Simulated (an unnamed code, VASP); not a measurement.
# Two plane-wave programs on InP

Contents of POSCAR:

```
InP
1.0
    0.0451933442      2.9538133435      2.9538133435
    2.9538133435      0.0451933442      2.9538133435
    2.9990066877      2.9990066877      0.0000000000
In P
1 1
Direct
    0.0025243361      0.0025243361     -0.0025243361
    0.2474756639      0.2474756639      0.2525243361
```

The input INCAR.step1:

```
PREC = Accurate ; ENCUT = 520
ISMEAR = 0 ; SIGMA = 0.01
LREAL = False ; LASPH = True
NELM = 60 ; NBANDS = 16
GGA = PE ; ALGO = Normal
EDIFF = 1E-4 ; LWAVE = True
LCHARG = False
```

INCAR.step2

```
PREC = Accurate ; ENCUT = 520
EDIFF = 1E-6 ; ISMEAR = 0
SIGMA = 0.01 ; LREAL = False
LASPH = True ; NELM = 60
ALGO = Normal ; ISIF = 2
LWAVE = False ; LCHARG = False
METAGGA = R2SCAN ; LMIXTAU = True
NBANDS = 16 ; ISTART = 1
```

KPOINTS

```
Automatic mesh
0
Gamma
  8 8 8
```

Input for the unnamed code:

```yaml
crystal:
  lattice:
    - [0.0451933442, 2.9538133435, 2.9538133435]
    - [2.9538133435, 0.0451933442, 2.9538133435]
    - [2.9990066877, 2.9990066877, 0.0]
  atoms:
    - { symbol: In, position: [0.0025243361, 0.0025243361, -0.0025243361] }
    - { symbol: P, position: [0.2474756639, 0.2474756639, 0.2525243361] }
kpoints:
  mp_grid: { grid: [8, 8, 8] }
  band_path:
    path:
      - [0.0, 0.0, 0.0]
      - [-0.5, -0.5, 0.0]
      - [-0.375, -0.375, 0.25]
      - [-0.375, 0.0, 0.375]
      - [0.0, 0.0, 0.5]
      - [-0.5, -0.25, 0.25]
    npoints: 1
hamiltonian:
  xc: r2scan
scf:
  occupations: { method: fixed }
  n_extra_bands: 4
output:
  forces: true
  stress: true
  eigenvalues: true
  write_density: true
  write_potential: true
  elf: true
  volumetric_format: npy
```

Change from the starting cell: shear_xy strain +3.1%.

Alike in both runs: task single point; functional r2SCAN; k mesh 8 × 8 × 8; no spin polarisation.

```csv
,VASP,unnamed code
version,VASP 6.6.1,unnamed code
potentials or method,"VASP PAW PBE potentials, release 64 (In_d, P)","plane waves, PAW"
plane-wave cutoff (eV),520,500
occupations,"gaussian, width 0.01 eV",fixed
valence electrons in the cell,18,18
```

VASP gave:

```
gap on the k mesh at the Fermi level (eV)                     : 0.91
pressure (GPa)                                                : -0.1
traceless stress, the component that is largest in VASP (GPa) : -1.42
```

What did the unnamed code give for the same quantities?

gap on the k mesh at the Fermi level (eV): 0.91; pressure (GPa): 0.0; traceless stress, the component that is largest in VASP (GPa): -1.41.

VASP's potentials were made for PBE, not for r2SCAN.

Cost of the runs:

- unnamed code: 11 s of wall time on 4 threads of an Arm Neoverse N1, started by `dft run input.yaml --threads 4 --pin off --max-ram 4608MiB --backend cpu --events-out ev --progress --plain --runs-dir out`.

Each run was timed once on a host shared with other jobs, which can slow it. A time includes anything else that the run computed. The unnamed code was a development build.
